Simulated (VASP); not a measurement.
# Ni (Fm-3m) in VASP: a series of runs

The runs below take Ni through single point, with PBE.

Everything below comes from runs of VASP 6.6.1. Logs are shortened: lines on timing, memory, paths and dates and some standing lists are left out, and cuts for length are marked.

## Step 1: The cell of the first run

Symmetry: Fm-3m, No. 225, cubic system. The conventional cell has a = 3.448 Å, b = 3.448 Å, c = 3.448 Å, α = 90.00°, β = 90.00°, γ = 90.00°. Ni (site symmetry m-3m) has 12 Ni at 2.44 Å within 3.2 Å.

## Step 2: Single point, PBE, collinear spin, ferromagnetic start (volume scaled by 0.9405)

INCAR

```
  PREC = Accurate
  ENCUT = 520
  EDIFF = 1E-6
  ISMEAR = -1
  SIGMA = 0.08
  LREAL = False
  LASPH = True
  NELM = 150
  ALGO = Normal
  ISIF = 2
  LWAVE = False
  LCHARG = False
  ISPIN = 2
  MAGMOM = 1.5
  LORBIT = 11
  LMAXMIX = 4
  GGA = PE
  NBANDS = 15
```

KPOINTS

```
regular mesh
0
Gamma
  18 18 18
```

POSCAR

```
Ni
1.0
    0.0000000000      1.7239865095      1.7239865095
    1.7239865095      0.0000000000      1.7239865095
    1.7239865095      1.7239865095      0.0000000000
Ni
1
Direct
    0.0000000000      0.0000000000      0.0000000000
```

Potentials or basis: VASP PAW PBE potentials, release 64 (Ni).

The run is started by

```bash
$ cat potpaw_PBE.64/Ni/POTCAR > POTCAR
$ mpirun -np 1 vasp_std > vasp.out
```

OUTCAR:

```text
PREC = Accurate
   ENCUT = 520
   EDIFF = 1E-6
   ISMEAR = -1
   LREAL = False
   LASPH = True
   NELM = 150
   ISIF = 2
   ISPIN = 2
   LORBIT = 11
   GGA = PE

 ion  position               nearest neighbor table
   1  0.000  0.000  0.000-

  LATTYP: Found a face centered cubic cell.
 ALAT       =     3.4479730190

  Lattice vectors:

 A1 = (   0.0000000000,   1.7239865095,   1.7239865095)
 A2 = (   1.7239865095,   0.0000000000,   1.7239865095)
 A3 = (   1.7239865095,   1.7239865095,   0.0000000000)

Analysis of symmetry for initial positions (statically):
=====================================================================
 Subroutine PRICEL returns:
 Original cell was already a primitive cell.

 Routine SETGRP: Setting up the symmetry group for a
 face centered cubic supercell.

 Subroutine GETGRP returns: Found 48 space group operations
 (whereof 48 operations were pure point group operations)
 out of a pool of 48 trial point group operations.

The static configuration has the point symmetry O_h .

Analysis of symmetry for dynamics (positions and initial velocities):
=====================================================================
 Subroutine PRICEL returns:
 Original cell was already a primitive cell.

 Routine SETGRP: Setting up the symmetry group for a
 face centered cubic supercell.

 Subroutine GETGRP returns: Found 48 space group operations
 (whereof 48 operations were pure point group operations)
 out of a pool of 48 trial point group operations.

The dynamic configuration has the point symmetry O_h .

Analysis of structural, dynamic, and magnetic symmetry:
=====================================================================
 Subroutine PRICEL returns:
 Original cell was already a primitive cell.

 Routine SETGRP: Setting up the symmetry group for a
 face centered cubic supercell.

 Subroutine GETGRP returns: Found 48 space group operations
 (whereof 48 operations were pure point group operations)
 out of a pool of 48 trial point group operations.

The overall configuration has the point symmetry O_h .

 Subroutine INISYM returns: Found 48 space group operations
 (whereof 48 operations are pure point group operations),
 and found     1 'primitive' translations

----------------------------------------------------------------------------------------

                                     Primitive cell

  volume of cell :      10.2478

  direct lattice vectors                    reciprocal lattice vectors
     0.000000000  1.723986509  1.723986509    -0.290025471  0.290025471  0.290025471
     1.723986509  0.000000000  1.723986509     0.290025471 -0.290025471  0.290025471
     1.723986509  1.723986509  0.000000000     0.290025471  0.290025471 -0.290025471

  length of vectors
     2.438085103  2.438085103  2.438085103     0.502338852  0.502338852  0.502338852

  position of ions in fractional coordinates (direct lattice)
     0.000000000  0.000000000  0.000000000

  ion indices of the primitive-cell ions
   primitive index   ion index
                 1           1

----------------------------------------------------------------------------------------

 KPOINTS: regular mesh

Automatic generation of k-mesh.
 Grid dimensions read from file:
 generate k-points for:   18   18   18

 Generating k-lattice:

  Cartesian coordinates                     Fractional coordinates (reciprocal lattice)
    -0.016112526  0.016112526  0.016112526     0.055555556  0.000000000  0.000000000
     0.016112526 -0.016112526  0.016112526     0.000000000  0.055555556  0.000000000
     0.016112526  0.016112526 -0.016112526     0.000000000  0.000000000  0.055555556

  Length of vectors
     0.027907714  0.027907714  0.027907714

  Shift w.r.t. Gamma in fractional coordinates (k-lattice)
     0.000000000  0.000000000  0.000000000

 Subroutine IBZKPT returns following result:
 ===========================================

 Found    195 irreducible k-points:

 Following reciprocal coordinates:
            Coordinates               Weight
  0.000000  0.000000  0.000000      1.000000
  0.055556  0.000000  0.000000      8.000000
  0.111111  0.000000  0.000000      8.000000
  0.166667  0.000000  0.000000      8.000000
  0.222222  0.000000  0.000000      8.000000
  0.277778  0.000000  0.000000      8.000000
[... 16 lines left out ...]
 -0.277778  0.055556  0.000000     24.000000
 -0.222222  0.055556  0.000000     24.000000
 [... further k-points ...]
   k-points           NKPTS =    195   k-points in BZ     NKDIM =    195   number of bands    NBANDS=     15
   number of dos      NEDOS =    301   number of ions     NIONS =      1
   total plane-waves  NPLWV =   5832
   dimension x,y,z NGX =    18 NGY =   18 NGZ =   18
   dimension x,y,z NGXF=    36 NGYF=   36 NGZF=   36
   ions per type =               1
   NGX,Y,Z   is equivalent  to a cutoff of  12.27, 12.27, 12.27 a.u.
   NGXF,Y,Z  is equivalent  to a cutoff of  24.55, 24.55, 24.55 a.u.
 SYSTEM =  unknown system
   PREC   = accura    normal or accurate (medium, high low for compatibility)
   ISTART =      0    job   : 0-new  1-cont  2-samecut
   ICHARG =      2    charge: 1-file 2-atom 10-const
   ISPIN  =      2    spin polarized calculation?
   LNONCOLLINEAR =      F non collinear calculations
   LSORBIT =      F    spin-orbit coupling
   LASPH  =      T    aspherical Exc in radial PAW
   ENCUT  =  520.0 eV  38.22 Ry    6.18 a.u.   4.53  4.53  4.53*2*pi/ulx,y,z
   NELM   =    150;   NELMIN=  2; NELMDL= -5     # of ELM steps
   EDIFF  = 0.1E-05   stopping-criterion for ELM
   LREAL  =      F    real-space projection
   EDIFFG = 0.1E-04   stopping-criterion for IOM
   NSW    =      0    number of steps for IOM
   IBRION =     -1    ionic relax: 0-MD 1-quasi-New 2-CG
   NFREE  =      0    steps in history (QN), initial steepest desc. (CG)
   ISIF   =      2    stress and relaxation
   ISYM   =      2    0-nonsym 1-usesym 2-fastsym
   POTIM  = 0.5000    time-step for ionic-motion
   TEBEG  =    0.0;   TEEND  =   0.0 temperature during run
   PSTRESS=    0.0 pullay stress
   NELECT =      10.0000    total number of electrons
   NUPDOWN=      -1.0000    fix difference up-down
   EMIN   =  10.00;   EMAX   =-10.00  energy-range for DOS
   EFERMI =   0.00;   METHOD = LEGACY
   ISMEAR =    -1;   SIGMA  =   0.08  broadening in eV -4-tet -1-fermi 0-gaus
   EFERMI_NEDOS =   21; number of points for ismear=-14 and -15
   IALGO  =     38    algorithm
   IMIX   =      4    mixing-type and parameters
     AMIX     =   0.40;   BMIX     =  1.00
     AMIX_MAG =   1.60;   BMIX_MAG =  1.00
  volume/ion in A,a.u.               =      10.25        69.16
  Fermi-wavevector in a.u.,A,eV,Ry     =   1.623794  3.068526 35.874582  2.636707
  Thomas-Fermi vector in A             =   2.717186
   LORBIT       =     11    0 simple, 1 ext, 2 COOP (PROOUT), +10 PAW based schemes
   GGA     = PE    functional components
   LHFCALC =     F    Hartree Fock is set to
   AEXX    =    0.0000 exact exchange contribution
   IVDW    =     0    specifies the selected vdW correction
   LEPSILON=     F    determine dielectric tensor
   LRPA    =     F    only Hartree local field effects (RPA)
 spin polarized calculation
  energy-cutoff  :      520.00
  volume of cell :       10.25
 maximum number of plane-waves:       291
   NGX =  9   NGY =  9   NGZ =  9

 number of electron      10.0000000 magnetization       1.5000000

 number of electron       9.9999990 magnetization       0.6046576

 Free energy of the ion-electron system (eV)
  ---------------------------------------------------
  ext. energy  EPLUGINS =         0.00000000
  ---------------------------------------------------
  free energy    TOTEN  =        -5.46278741 eV

  energy without entropy =       -5.43071397  energy(sigma->0) =       -5.44675069

 E-fermi :  10.2401     XC(G=0): -13.6123

 val. band max:       10.2356283435   @ k =  -0.3889   0.2778   0.0000
 cond. band min:      10.2403910956   @ k =  -0.4444   0.5000   0.0556
 fundamental gap:      0.0047627521
 Fermi energy:        10.2401477686

 spin component 1

 k-point     1 :       0.0000    0.0000    0.0000
  band No.  band energies     occupation
      1       0.8139      1.00000
      2       7.6767      1.00000
      3       7.6767      1.00000
      4       7.6767      1.00000
      5       8.9461      1.00000
      6       8.9461      1.00000
      7      34.4782      0.00000
      8      38.8127      0.00000
      9      38.8127      0.00000
     10      38.8127      0.00000
     11      41.9759      0.00000
     12      41.9759      0.00000
     13      41.9759      0.00000
     14      44.7717      0.00000
     15      51.7943      0.00000
[... 397 lines left out ...]
 k-point    24 :      -0.2222    0.0556    0.0000
  band No.  band energies     occupation
      1       3.0858      1.00000
      2       7.2651      1.00000
      3       7.9201      1.00000
      4       7.9713      1.00000
      5       8.8379      1.00000
      6       9.1823      1.00000
      7      25.8578      0.00000
      8      33.0320      0.00000
      9      36.5435      0.00000
     10      38.8328      0.00000
     11      41.2319      0.00000
     12      41.4628      0.00000
     13      46.0152      0.00000
     14      47.2852      0.00000
     15      50.3649      0.00000

 [... further k-points ...]

 spin component 2

 k-point     1 :       0.0000    0.0000    0.0000
  band No.  band energies     occupation
      1       0.7874      1.00000
      2       8.3968      1.00000
      3       8.3968      1.00000
      4       8.3968      1.00000
      5       9.5193      0.99988
      6       9.5193      0.99988
      7      34.3346      0.00000
      8      38.7940      0.00000
      9      38.7940      0.00000
     10      38.7940      0.00000
     11      42.0830      0.00000
     12      42.0830      0.00000
     13      42.0830      0.00000
     14      44.6582      0.00000
     15      52.0081      0.00000
[... 397 lines left out ...]
 k-point    24 :      -0.2222    0.0556    0.0000
  band No.  band energies     occupation
      1       3.0849      1.00000
      2       7.8955      1.00000
      3       8.5816      1.00000
      4       8.6464      1.00000
      5       9.4612      0.99994
      6       9.8203      0.99477
      7      25.9952      0.00000
      8      33.0404      0.00000
      9      36.5261      0.00000
     10      38.9093      0.00000
     11      41.2776      0.00000
     12      41.4436      0.00000
     13      46.0155      0.00000
     14      47.4044      0.00000
     15      50.5456      0.00000

 [... further k-points ...]

------------------------ aborting loop because EDIFF is reached ----------------------------------------

  FORCE on cell =-STRESS in cart. coord.  units (eV):
  Direction    XX          YY          ZZ          XY          YZ          ZX
  --------------------------------------------------------------------------------------
  -------------------------------------------------------------------------------------
  Total        0.8983098      0.8983098      0.8983098     -0.0000000      0.0000000      0.0000000
  in kB      140.4446213    140.4446213    140.4446213     -0.0000000      0.0000000      0.0000000
  external PRESSURE =     140.4446213 kB  Pullay stress =       0.0000000 kB

 VOLUME and BASIS-vectors are now :
 -----------------------------------------------------------------------------
  energy-cutoff  :      520.00
  volume of cell :       10.25
      direct lattice vectors                 reciprocal lattice vectors
     0.000000000  1.723986509  1.723986509    -0.290025471  0.290025471  0.290025471
     1.723986509  0.000000000  1.723986509     0.290025471 -0.290025471  0.290025471
     1.723986509  1.723986509  0.000000000     0.290025471  0.290025471 -0.290025471

 POSITION                                       TOTAL-FORCE (eV/Angst)
 -----------------------------------------------------------------------------------
      0.00000      0.00000      0.00000         0.000000      0.000000      0.000000
 -----------------------------------------------------------------------------------
    total drift:                                0.000000     -0.000000     -0.000000

  FREE ENERGIE OF THE ION-ELECTRON SYSTEM (eV)
  ---------------------------------------------------
  free  energy   TOTEN  =        -5.4627874097 eV

  energy  without entropy=       -5.4307139722  energy(sigma->0) =       -5.44675069

 total charge

# of ion       s       p       d       tot
------------------------------------------
    1        0.524   0.554   8.345   9.423

 magnetization (x)

# of ion       s       p       d       tot
------------------------------------------
    1       -0.006  -0.024   0.641   0.610
```

Run time: 27 s. Hardware: 1 thread of Intel Xeon Platinum 8559C (Emerald Rapids), shared host; peak memory 0.15 GiB.

Results:

| Quantity | Value |
| --- | --- |
| Free energy | -5.4628 eV |
| Pressure | 14.0 GPa |
| Net moment | 0.60 μB per cell |
| Site moments | Ni +0.61 μB |
| Valence electrons inside the program's atomic spheres | Ni 9.42 |

Caveat: the cell differs from its parent crystal (volume scaled by 0.9405).

## Step 3: Single point, PBE, collinear spin, ferromagnetic start (volume scaled by 0.97)

INCAR

```
SYSTEM = Ni
ALGO = Normal
EDIFF = 1E-6
ENCUT = 520
GGA = PE
ISIF = 2
ISMEAR = -1
ISPIN = 2
LASPH = .TRUE.
LCHARG = .FALSE.
LMAXMIX = 4
LORBIT = 11
LREAL = .FALSE.
LWAVE = .FALSE.
MAGMOM = 1.5
NBANDS = 15
NELM = 150
PREC = Accurate
SIGMA = 0.08
```

KPOINTS

```
k-points
0
G
  18 18 18
  0 0 0
```

POSCAR

```
Ni
1.0
    0.0000000000      1.7418262899      1.7418262899
    1.7418262899      0.0000000000      1.7418262899
    1.7418262899      1.7418262899      0.0000000000
Ni
1
Direct
    0.0000000000      0.0000000000      0.0000000000
```

Potentials or basis: VASP PAW PBE potentials, release 64 (Ni).

The run is started by

```bash
$ cat potpaw_PBE.64/Ni/POTCAR > POTCAR
$ mpirun -np 1 vasp_std > vasp.out
```

Run time: 30 s. Hardware: 1 thread of Intel Xeon Platinum 8559C (Emerald Rapids), shared host; peak memory 0.16 GiB.

It converged, with:

```yaml
Free_energy: -5.4829 eV
Pressure: 6.4 GPa
Net_moment: 0.61 μB per cell
Site_moments: Ni +0.62 μB
Valence_electrons_inside_the_program's_atomic_spheres: Ni 9.36
```

Levels at points of the mesh, in eV from the Fermi level:
Spin up:
| k point | band 2 | band 3 | band 4 | band 5 | band 6 | band 7 | band 8 | band 9 |
| --- | --- | --- | --- | --- | --- | --- | --- | --- |
| (0.00, 0.00, 0.00) | -2.48 | -2.48 | -2.48 | -1.27 | -1.27 | 23.98 | 28.07 | 28.07 |
| (0.50, 0.00, 0.00) | -2.47 | -2.47 | -0.57 | -0.57 | -0.34 | 5.89 | 22.45 | 25.19 |
| (0.50, 0.50, 0.00) | -4.33 | -0.53 | -0.43 | -0.43 | 2.47 | 9.49 | 15.11 | 15.11 |
Spin down:
```
           k point  band 1  band 2  band 3  band 4  band 5  band 6  band 7  band 8  band 9  band 10
(0.00, 0.00, 0.00)   -9.24   -1.76   -1.76   -1.76   -0.69   -0.69   23.83   28.05   28.05    28.05
(0.50, 0.00, 0.00)   -4.56   -1.87   -1.87   -0.39    0.16    0.16    6.30   22.32   25.28    25.28
(0.50, 0.50, 0.00)   -4.47   -3.74    0.08    0.40    0.40    2.44    9.74   15.12   15.12    20.28
```

Caveat: the cell differs from its parent crystal (volume scaled by 0.97).

## Step 4: Single point, PBE, collinear spin, ferromagnetic start

This run uses another cell than the first one, of 10.90 Å³/atom, 1.063 times its volume.

INCAR

```
SYSTEM = Ni
PREC = Accurate
ENCUT = 520
EDIFF = 1E-6
ISMEAR = -1
SIGMA = 0.08
LREAL = .FALSE.
LASPH = .TRUE.
NELM = 150
ALGO = Normal
ISIF = 2
LWAVE = .FALSE.
LCHARG = .FALSE.
ISPIN = 2
MAGMOM = 1.5
LORBIT = 11
LMAXMIX = 4
GGA = PE
NBANDS = 15
```

KPOINTS

```
regular mesh
0
G
  18 18 18
  0 0 0
```

POSCAR

```
Ni
1.0
    0.0000000000      1.7596012552      1.7596012552
    1.7596012552      0.0000000000      1.7596012552
    1.7596012552      1.7596012552      0.0000000000
Ni
1
Direct
    0.0000000000      0.0000000000      0.0000000000
```

The run is started by

```bash
$ cat potpaw_PBE.64/Ni/POTCAR > POTCAR
$ mpirun -np 1 vasp_std > vasp.out
```

Wall time 36 s (1 thread of Intel Xeon Platinum 8559C (Emerald Rapids), shared host); peak memory 0.16 GiB.

The run converged. Its results:

```yaml
Free_energy: -5.4892 eV
Pressure: 0.0 GPa
Net_moment: 0.61 μB per cell
Site_moments: Ni +0.63 μB
Valence_electrons_inside_the_program's_atomic_spheres: Ni 9.31
```

Levels at points of the mesh, in eV from the Fermi level:
Spin up:
```
           k point  band 1  band 2  band 3  band 4  band 5  band 6  band 7  band 8  band 9  band 10
(0.00, 0.00, 0.00)   -8.99   -2.41   -2.41   -2.41   -1.24   -1.24   23.72   27.57   27.57    27.57
(0.50, 0.00, 0.00)   -4.81   -2.39   -2.39   -0.59   -0.59   -0.28    5.67   22.21   24.66    24.66
(0.50, 0.50, 0.00)   -4.63   -4.17   -0.54   -0.45   -0.45    2.45    9.22   14.82   14.82    19.72
```
Spin down:
```
           k point  band 1  band 2  band 3  band 4  band 5  band 6  band 7  band 8  band 9  band 10
(0.00, 0.00, 0.00)   -9.03   -1.68   -1.68   -1.68   -0.66   -0.66   23.56   27.55   27.55    27.55
(0.50, 0.00, 0.00)   -4.39   -1.79   -1.79   -0.34    0.16    0.16    6.08   22.07   24.74    24.74
(0.50, 0.50, 0.00)   -4.28   -3.57    0.07    0.39    0.39    2.42    9.46   14.83   14.83    19.88
```

## Step 5: Single point, PBE, collinear spin, ferromagnetic start (volume scaled by 1.03)

INCAR

```
SYSTEM = Ni
PREC = Accurate
ENCUT = 520
EDIFF = 1E-6
ISMEAR = -1
SIGMA = 0.08
LREAL = .False.
LASPH = .True.
NELM = 150
ALGO = Normal
ISIF = 2
LWAVE = .False.
LCHARG = .True.
ISPIN = 2
MAGMOM = 1.5
LORBIT = 11
LMAXMIX = 4
GGA = PE
LELF = .True.
LVHAR = .True.
NBANDS = 15
```

KPOINTS

```
regular mesh
0
Gamma
  18 18 18
  0 0 0
```

POSCAR

```
Ni
1.0
    0.0000000000      1.7770241829      1.7770241829
    1.7770241829      0.0000000000      1.7770241829
    1.7770241829      1.7770241829      0.0000000000
Ni
1
Direct
    0.0000000000      0.0000000000      0.0000000000
```

The run is started by

```bash
$ cat potpaw_PBE.64/Ni/POTCAR > POTCAR
$ mpirun -np 1 vasp_std > vasp.out
```

It took 36 s on 1 thread of Intel Xeon Platinum 8559C (Emerald Rapids), shared host; peak memory 0.16 GiB.

It converged, with:

```
Free energy                                           : -5.4835 eV
Pressure                                              : -5.4 GPa
Net moment                                            : 0.62 μB per cell
Site moments                                          : Ni +0.64 μB
Valence electrons inside the program's atomic spheres : Ni 9.26
```

Levels at points of the mesh, in eV from the Fermi level:
Spin up:
```tsv
k point	band 3	band 4	band 5	band 6	band 7	band 8
(0.00, 0.00, 0.00)	-2.34	-2.34	-1.22	-1.22	23.47	27.08
(0.50, 0.00, 0.00)	-2.32	-0.60	-0.60	-0.23	5.46	21.97
(0.50, 0.50, 0.00)	-0.55	-0.47	-0.47	2.44	8.95	14.54
```
Spin down:
```
           k point  band 2  band 3  band 4  band 5  band 6  band 7  band 8  band 9
(0.00, 0.00, 0.00)   -1.60   -1.60   -1.60   -0.63   -0.63   23.30   27.07   27.07
(0.50, 0.00, 0.00)   -1.71   -1.71   -0.29    0.15    0.15    5.87   21.82   24.23
(0.50, 0.50, 0.00)   -3.41    0.07    0.38    0.38    2.39    9.19   14.55   14.55
```

Caveat: the cell differs from its parent crystal (volume scaled by 1.03).

## Step 6: Summary

| cell | gap on the mesh (eV) | pressure (GPa) | moment (μB) |
| --- | --- | --- | --- |
| a = 2.438 Å, angles 60.0°, 1 atom | none | 14.0 | 0.60 |
| a = 2.463 Å, angles 60.0°, 1 atom | none | 6.4 | 0.61 |
| a = 2.488 Å, angles 60.0°, 1 atom | none | 0.0 | 0.61 |
| a = 2.513 Å, angles 60.0°, 1 atom | none | -5.4 | 0.62 |

Alike in all rows: task single point; level PBE; potentials or basis VASP PAW PBE potentials, release 64 (Ni); spin collinear, ferromagnetic start; k mesh 18 × 18 × 18; cutoff (eV) 520; smearing fermi-dirac 0.08 eV.

Total energies depend on the potentials used, so only differences within one code and one set of settings carry meaning.
